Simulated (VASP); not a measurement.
# Ba2FeHS6 (Fm-3m) in VASP: single point with r2SCAN+U

Aim: the single point of Ba2FeHS6 with r2SCAN+U.

All numbers are computed with VASP 6.6.1; they aren't measurements. Logs are shortened: lines on timing, memory, paths and dates and some standing lists are left out, and cuts for length are marked.

### 1 The cell of the first run

It takes space group Fm-3m (No. 225, cubic). The conventional cell has a = 9.132 Å, b = 9.132 Å, c = 9.132 Å, α = 90.00°, β = 90.00°, γ = 90.00°. Ba (site symmetry -43m) has 12 S at 3.23 Å and 4 H at 3.95 Å and 4 Fe at 3.95 Å within 4.3 Å. Within 2.8 Å of H (site symmetry m-3m) lie 6 S at 2.12 Å. S (site symmetry 4mm) has 1 H at 2.12 Å and 1 Fe at 2.45 Å within 2.8 Å. Within 3.2 Å of Fe (site symmetry m-3m) lie 6 S at 2.45 Å.

### 2 Single point, r2SCAN+U

The input, POSCAR:

```
Ba2FeHS6
1.0
    0.0000000000      4.5661434900      4.5661434900
    4.5661434900      0.0000000000      4.5661434900
    4.5661434900      4.5661434900      0.0000000000
Ba H S Fe
2 1 6 1
Direct
    0.2500000000      0.2500000000      0.2500000000
    0.7500000000      0.7500000000      0.7500000000
    0.0000000000      0.0000000000      0.0000000000
    0.7682000000      0.2318000000      0.2318000000
    0.2318000000      0.7682000000      0.2318000000
    0.2318000000      0.7682000000      0.7682000000
    0.7682000000      0.2318000000      0.7682000000
    0.2318000000      0.2318000000      0.7682000000
    0.7682000000      0.7682000000      0.2318000000
    0.5000000000      0.5000000000      0.5000000000
```

The input, INCAR.step1:

```
PREC = Accurate ; ENCUT = 520
ISMEAR = -1 ; SIGMA = 0.0485
LREAL = F ; LASPH = T
NELM = 150 ; LMAXMIX = 4
LDAU = T ; LDAUTYPE = 1
LDAUL = -1 -1 -1 2 ; LDAUU = 0 0 0 7.12
LDAUJ = 0 0 0 0.8 ; NBANDS = 44
GGA = PE ; ALGO = Normal
EDIFF = 1E-4 ; LWAVE = T
LCHARG = F
```

The input, INCAR.step2:

```
PREC = Accurate ; ENCUT = 520
EDIFF = 1E-7 ; ISMEAR = -1
SIGMA = 0.0485 ; LREAL = F
LASPH = T ; NELM = 150
ALGO = Normal ; ISIF = 2
LWAVE = F ; LCHARG = F
LMAXMIX = 4 ; LDAU = T
LDAUTYPE = 1 ; LDAUL = -1 -1 -1 2
LDAUU = 0 0 0 7.12 ; LDAUJ = 0 0 0 0.8
LDAUPRINT = 1 ; METAGGA = R2SCAN
LMIXTAU = T ; NBANDS = 44
ISTART = 1
```

The input, KPOINTS:

```
Automatic mesh
0
Gamma
  7 7 7
```

Potentials or basis: VASP PAW PBE potentials, release 64 (Ba_sv, H, S, Fe).

Command:

```
> cat potpaw_PBE.64/Ba_sv/POTCAR potpaw_PBE.64/H/POTCAR potpaw_PBE.64/S/POTCAR potpaw_PBE.64/Fe/POTCAR > POTCAR
> cp INCAR.step1 INCAR
> mpirun -np 1 vasp_std > vasp.out
> cp INCAR.step2 INCAR
> mpirun -np 1 vasp_std > vasp.out
```

OUTCAR:

```text
PREC = Accurate
   ENCUT = 520
   EDIFF = 1E-7
   ISMEAR = -1
   LREAL = F
   LASPH = T
   NELM = 150
   ISIF = 2
   METAGGA = R2SCAN
   ISTART = 1

 ion  position               nearest neighbor table
   1  0.250  0.250  0.250-   4 3.23   7 3.23   5 3.23   6 3.23   6 3.23   7 3.23   4 3.23   5 3.23
                             8 3.23   9 3.23   9 3.23   8 3.23   2 4.57   2 4.57   2 4.57   2 4.57
   2  0.750  0.750  0.750-   6 3.23   7 3.23   4 3.23   5 3.23   4 3.23   7 3.23   5 3.23   6 3.23
                             8 3.23   9 3.23   9 3.23   8 3.23   1 4.57   1 4.57   1 4.57   1 4.57
   3  0.000  0.000  0.000-
   4  0.768  0.232  0.232-  10 2.45   2 3.23   1 3.23   2 3.23   1 3.23
   5  0.232  0.768  0.232-  10 2.45   2 3.23   1 3.23   2 3.23   1 3.23
   6  0.232  0.768  0.768-  10 2.45   2 3.23   2 3.23   1 3.23   1 3.23
   7  0.768  0.232  0.768-  10 2.45   2 3.23   2 3.23   1 3.23   1 3.23
   8  0.232  0.232  0.768-  10 2.45   2 3.23   1 3.23   2 3.23   1 3.23
   9  0.768  0.768  0.232-  10 2.45   2 3.23   2 3.23   1 3.23   1 3.23
  10  0.500  0.500  0.500-   4 2.45   5 2.45   6 2.45   7 2.45   8 2.45   9 2.45

  LATTYP: Found a face centered cubic cell.
 ALAT       =     9.1322869800

  Lattice vectors:

 A1 = (   0.0000000000,   4.5661434900,   4.5661434900)
 A2 = (   4.5661434900,   0.0000000000,   4.5661434900)
 A3 = (   4.5661434900,   4.5661434900,   0.0000000000)

Analysis of symmetry for initial positions (statically):
=====================================================================
 Subroutine PRICEL returns:
 Original cell was already a primitive cell.

 Routine SETGRP: Setting up the symmetry group for a
 face centered cubic supercell.

 Subroutine GETGRP returns: Found 48 space group operations
 (whereof 48 operations were pure point group operations)
 out of a pool of 48 trial point group operations.

The static configuration has the point symmetry O_h .

Analysis of symmetry for dynamics (positions and initial velocities):
=====================================================================
 Subroutine PRICEL returns:
 Original cell was already a primitive cell.

 Routine SETGRP: Setting up the symmetry group for a
 face centered cubic supercell.

 Subroutine GETGRP returns: Found 48 space group operations
 (whereof 48 operations were pure point group operations)
 out of a pool of 48 trial point group operations.

The dynamic configuration has the point symmetry O_h .

 Subroutine INISYM returns: Found 48 space group operations
 (whereof 48 operations are pure point group operations),
 and found     1 'primitive' translations

----------------------------------------------------------------------------------------

                                     Primitive cell

  volume of cell :     190.4051

  direct lattice vectors                    reciprocal lattice vectors
     0.000000000  4.566143490  4.566143490    -0.109501596  0.109501596  0.109501596
     4.566143490  0.000000000  4.566143490     0.109501596 -0.109501596  0.109501596
     4.566143490  4.566143490  0.000000000     0.109501596  0.109501596 -0.109501596

  length of vectors
     6.457502051  6.457502051  6.457502051     0.189662328  0.189662328  0.189662328

  position of ions in fractional coordinates (direct lattice)
     0.250000000  0.250000000  0.250000000
     0.750000000  0.750000000  0.750000000
     0.000000000  0.000000000  0.000000000
     0.768200000  0.231800000  0.231800000
     0.231800000  0.768200000  0.231800000
     0.231800000  0.768200000  0.768200000
     0.768200000  0.231800000  0.768200000
     0.231800000  0.231800000  0.768200000
     0.768200000  0.768200000  0.231800000
     0.500000000  0.500000000  0.500000000

  ion indices of the primitive-cell ions
   primitive index   ion index
                 1           1
                 2           2
                 3           3
                 4           4
                 5           5
                 6           6
                 7           7
                 8           8
                 9           9
                10          10

----------------------------------------------------------------------------------------
[... 27 lines left out ...]
  0.000000  0.000000  0.000000      1.000000
  0.142857  0.000000  0.000000      8.000000
  0.285714  0.000000  0.000000      8.000000
  0.428571  0.000000  0.000000      8.000000
  0.142857  0.142857  0.000000      6.000000
  0.285714  0.142857  0.000000     24.000000
[... 12 lines left out ...]
 -0.428571  0.428571  0.142857     24.000000
 -0.285714  0.428571  0.142857     24.000000
   k-points           NKPTS =     20   k-points in BZ     NKDIM =     20   number of bands    NBANDS=     44
   number of dos      NEDOS =    301   number of ions     NIONS =     10
   total plane-waves  NPLWV = 110592
   dimension x,y,z NGX =    48 NGY =   48 NGZ =   48
   dimension x,y,z NGXF=    96 NGYF=   96 NGZF=   96
   ions per type =               2   1   6   1
   NGX,Y,Z   is equivalent  to a cutoff of  12.36, 12.36, 12.36 a.u.
   NGXF,Y,Z  is equivalent  to a cutoff of  24.71, 24.71, 24.71 a.u.
 SYSTEM =  unknown system
   PREC   = accura    normal or accurate (medium, high low for compatibility)
   ISTART =      1    job   : 0-new  1-cont  2-samecut
   ICHARG =      0    charge: 1-file 2-atom 10-const
   ISPIN  =      1    spin polarized calculation?
   LNONCOLLINEAR =      F non collinear calculations
   LSORBIT =      F    spin-orbit coupling
   LASPH  =      T    aspherical Exc in radial PAW
   ENCUT  =  520.0 eV  38.22 Ry    6.18 a.u.  12.01 12.01 12.01*2*pi/ulx,y,z
   NELM   =    150;   NELMIN=  2; NELMDL=  0     # of ELM steps
   EDIFF  = 0.1E-06   stopping-criterion for ELM
   LREAL  =      F    real-space projection
   EDIFFG = 0.1E-05   stopping-criterion for IOM
   NSW    =      0    number of steps for IOM
   IBRION =     -1    ionic relax: 0-MD 1-quasi-New 2-CG
   NFREE  =      0    steps in history (QN), initial steepest desc. (CG)
   ISIF   =      2    stress and relaxation
   ISYM   =      2    0-nonsym 1-usesym 2-fastsym
   POTIM  = 0.5000    time-step for ionic-motion
   TEBEG  =    0.0;   TEEND  =   0.0 temperature during run
   PSTRESS=    0.0 pullay stress
   NELECT =      65.0000    total number of electrons
   NUPDOWN=      -1.0000    fix difference up-down
   EMIN   =  10.00;   EMAX   =-10.00  energy-range for DOS
   EFERMI =   0.00;   METHOD = LEGACY
   ISMEAR =    -1;   SIGMA  =   0.05  broadening in eV -4-tet -1-fermi 0-gaus
   EFERMI_NEDOS =   21; number of points for ismear=-14 and -15
   IALGO  =     38    algorithm
   IMIX   =      4    mixing-type and parameters
     AMIX     =   0.40;   BMIX     =  1.00
     AMIX_MAG =   1.60;   BMIX_MAG =  1.00
  volume/ion in A,a.u.               =      19.04       128.49
  Fermi-wavevector in a.u.,A,eV,Ry     =   1.144159  2.162147 17.811386  1.309100
  Thomas-Fermi vector in A             =   2.280852
   LORBIT       =      0    0 simple, 1 ext, 2 COOP (PROOUT), +10 PAW based schemes
 LDA+U is selected, type is set to LDAUTYPE =  1
   angular momentum for each species LDAUL =    -1   -1   -1    2
   U (eV)           for each species LDAUU =   0.0  0.0  0.0  7.1
   J (eV)           for each species LDAUJ =   0.0  0.0  0.0  0.8
   METAGGA = R2SCAN    functional components
   LHFCALC =     F    Hartree Fock is set to
   AEXX    =    0.0000 exact exchange contribution
   IVDW    =     0    specifies the selected vdW correction
   LEPSILON=     F    determine dielectric tensor
   LRPA    =     F    only Hartree local field effects (RPA)
 non-spin polarized calculation
  energy-cutoff  :      520.00
  volume of cell :      190.41
 maximum number of plane-waves:      5154
   NGX = 25   NGY = 25   NGZ = 25

atom =  10  type =  4  l = 2

 onsite density matrix

spin component  1

  0.9523 -0.0000 -0.0000  0.0000  0.0000
 -0.0000  0.9523  0.0000  0.0000 -0.0000
 -0.0000  0.0000  0.1616  0.0000  0.0000
  0.0000  0.0000  0.0000  0.9523  0.0000
  0.0000 -0.0000  0.0000  0.0000  0.1616

spin component  2

  0.9523 -0.0000 -0.0000  0.0000  0.0000
 -0.0000  0.9523  0.0000  0.0000 -0.0000
 -0.0000  0.0000  0.1616  0.0000  0.0000
  0.0000  0.0000  0.0000  0.9523  0.0000
  0.0000 -0.0000  0.0000  0.0000  0.1616

 occupancies and eigenvectors

  o =  0.1616  v =  0.0000  0.0000  0.0492 -0.0000  0.9988  0.0000  0.0000  0.0000  0.0000  0.0000      0.0000  0.0000  0.0000  0.0000  0.0000  0.0000  0.0000  0.0000  0.0000  0.0000
  o =  0.1616  v =  0.0000  0.0000  0.0000  0.0000  0.0000  0.0000  0.0000  0.0492 -0.0000  0.9988      0.0000  0.0000  0.0000  0.0000  0.0000  0.0000  0.0000  0.0000  0.0000  0.0000
  o =  0.1616  v =  0.0000  0.0000  0.0000  0.0000  0.0000  0.0000 -0.0000 -0.9988 -0.0000  0.0492      0.0000  0.0000  0.0000  0.0000  0.0000  0.0000  0.0000  0.0000  0.0000  0.0000
  o =  0.1616  v =  0.0000 -0.0000 -0.9988 -0.0000  0.0492  0.0000  0.0000  0.0000  0.0000  0.0000      0.0000  0.0000  0.0000  0.0000  0.0000  0.0000  0.0000  0.0000  0.0000  0.0000
  o =  0.9523  v =  0.0000  0.5771 -0.0000  0.8167  0.0000  0.0000  0.0000  0.0000  0.0000  0.0000      0.0000  0.0000  0.0000  0.0000  0.0000  0.0000  0.0000  0.0000  0.0000  0.0000
  o =  0.9523  v =  0.0000  0.0000  0.0000  0.0000  0.0000  0.0000  0.5771 -0.0000  0.8167  0.0000      0.0000  0.0000  0.0000  0.0000  0.0000  0.0000  0.0000  0.0000  0.0000  0.0000
  o =  0.9523  v =  0.0000 -0.8167  0.0000  0.5771 -0.0000  0.0000  0.0000  0.0000  0.0000  0.0000      0.0000  0.0000  0.0000  0.0000  0.0000  0.0000  0.0000  0.0000  0.0000  0.0000
  o =  0.9523  v =  0.0000  0.0000  0.0000  0.0000  0.0000  0.0000 -0.8167  0.0000  0.5771 -0.0000      0.0000  0.0000  0.0000  0.0000  0.0000  0.0000  0.0000  0.0000  0.0000  0.0000
  o =  0.9523  v =  1.0000  0.0000  0.0000  0.0000  0.0000  0.0000  0.0000  0.0000  0.0000  0.0000      0.0000  0.0000  0.0000  0.0000  0.0000  0.0000  0.0000  0.0000  0.0000  0.0000
  o =  0.9523  v =  0.0000  0.0000  0.0000  0.0000  0.0000  1.0000  0.0000  0.0000  0.0000  0.0000      0.0000  0.0000  0.0000  0.0000  0.0000  0.0000  0.0000  0.0000  0.0000  0.0000

 number of electron      65.0000004 magnetization

 Free energy of the ion-electron system (eV)
  ---------------------------------------------------
  ext. energy  EPLUGINS =         0.00000000
  ---------------------------------------------------
  free energy    TOTEN  =      -117.82561131 eV

  energy without entropy =     -117.76209013  energy(sigma->0) =     -117.79385072

 E-fermi :   4.1462     XC(G=0): -10.7757

 val. band max:        4.1350673334   @ k =   0.2857   0.1429   0.0000
 cond. band min:       4.1544818849   @ k =   0.2857   0.1429   0.0000
 fundamental gap:      0.0194145515
 Fermi energy:         4.1461679380

 k-point     1 :       0.0000    0.0000    0.0000
  band No.  band energies     occupation
      1     -23.0109      2.00000
      2     -22.9597      2.00000
      3     -10.1893      2.00000
      4      -8.2924      2.00000
      5      -8.2924      2.00000
      6      -8.2924      2.00000
[... 929 lines left out ...]
     43      10.9331      0.00000
     44      10.9647      0.00000

------------------------ aborting loop because EDIFF is reached ----------------------------------------

  FORCE on cell =-STRESS in cart. coord.  units (eV):
  Direction    XX          YY          ZZ          XY          YZ          ZX
  --------------------------------------------------------------------------------------
  -------------------------------------------------------------------------------------
  Total        5.7477945      5.7477945      5.7477945      0.0000000      0.0000000      0.0000000
  in kB       48.3652185     48.3652185     48.3652185      0.0000000      0.0000000      0.0000000
  external PRESSURE =      48.3652185 kB  Pullay stress =       0.0000000 kB

 VOLUME and BASIS-vectors are now :
 -----------------------------------------------------------------------------
  energy-cutoff  :      520.00
  volume of cell :      190.41
      direct lattice vectors                 reciprocal lattice vectors
     0.000000000  4.566143490  4.566143490    -0.109501596  0.109501596  0.109501596
     4.566143490  0.000000000  4.566143490     0.109501596 -0.109501596  0.109501596
     4.566143490  4.566143490  0.000000000     0.109501596  0.109501596 -0.109501596

 POSITION                                       TOTAL-FORCE (eV/Angst)
 -----------------------------------------------------------------------------------
      2.28307      2.28307      2.28307        -0.000000      0.000000     -0.000000
      6.84922      6.84922      6.84922        -0.000000      0.000000     -0.000000
      0.00000      0.00000      0.00000        -0.000000      0.000000     -0.000000
      2.11686      4.56614      4.56614         0.963287      0.000000     -0.000000
      4.56614      2.11686      4.56614        -0.000000      0.963287     -0.000000
      7.01542      4.56614      4.56614        -0.963287      0.000000     -0.000000
      4.56614      7.01542      4.56614        -0.000000     -0.963287     -0.000000
      4.56614      4.56614      2.11686        -0.000000      0.000000      0.963287
      4.56614      4.56614      7.01542        -0.000000      0.000000     -0.963287
      4.56614      4.56614      4.56614        -0.000000      0.000000     -0.000000
 -----------------------------------------------------------------------------------
    total drift:                               -0.000000      0.000000     -0.000000

  FREE ENERGIE OF THE ION-ELECTRON SYSTEM (eV)
  ---------------------------------------------------
  free  energy   TOTEN  =      -117.8256113052 eV

  energy  without entropy=     -117.7620901317  energy(sigma->0) =     -117.79385072
```

Run time: 24 min. Hardware: 1 thread of Intel Xeon 8259CL, shared host; peak memory 0.48 GiB.

What came out:

| Property | Result |
| --- | --- |
| Free energy | -117.8256 eV |
| Pressure | 4.8 GPa |
| Largest force | 0.963 eV/Å |
| Band gap on the k mesh | zero (an odd number of electrons rules out a gap without spin polarisation) |

Forces on the atoms (eV/Å):
```
Ba   0.000  0.000  0.000
Ba   0.000  0.000  0.000
H    0.000  0.000  0.000
S    0.963  0.000  0.000
S    0.000  0.963  0.000
S   -0.963  0.000  0.000
S    0.000 -0.963  0.000
S    0.000  0.000  0.963
S    0.000  0.000 -0.963
Fe   0.000  0.000  0.000
```

Levels at points of the mesh, in eV from the Fermi level:
```csv
k point,band 28,band 29,band 30,band 31,band 32,band 33,band 34,band 35,band 36,band 37
"(0.00, 0.00, 0.00)",-0.52,-0.52,0.61,0.65,0.65,0.65,0.74,0.74,0.74,3.36
```

Eigenvalues of the final occupation matrices:
```tsv
site	spin	trace	eigenvalues
site 10 d	1	3.18	0.16 0.16 0.95 0.95 0.95
site 10 d	2	3.18	0.16 0.16 0.95 0.95 0.95
```

Caveat: the cell stands under pressure; the PAW data sets were made with another functional, which shifts forces and pressure a little; spin-orbit coupling is left out, which moves the levels of the heavy elements; the run has no spin polarisation; U without spin polarisation on a metal has little footing. Spin polarisation is off, so any magnetic state and its effect on volume and gap are missing.
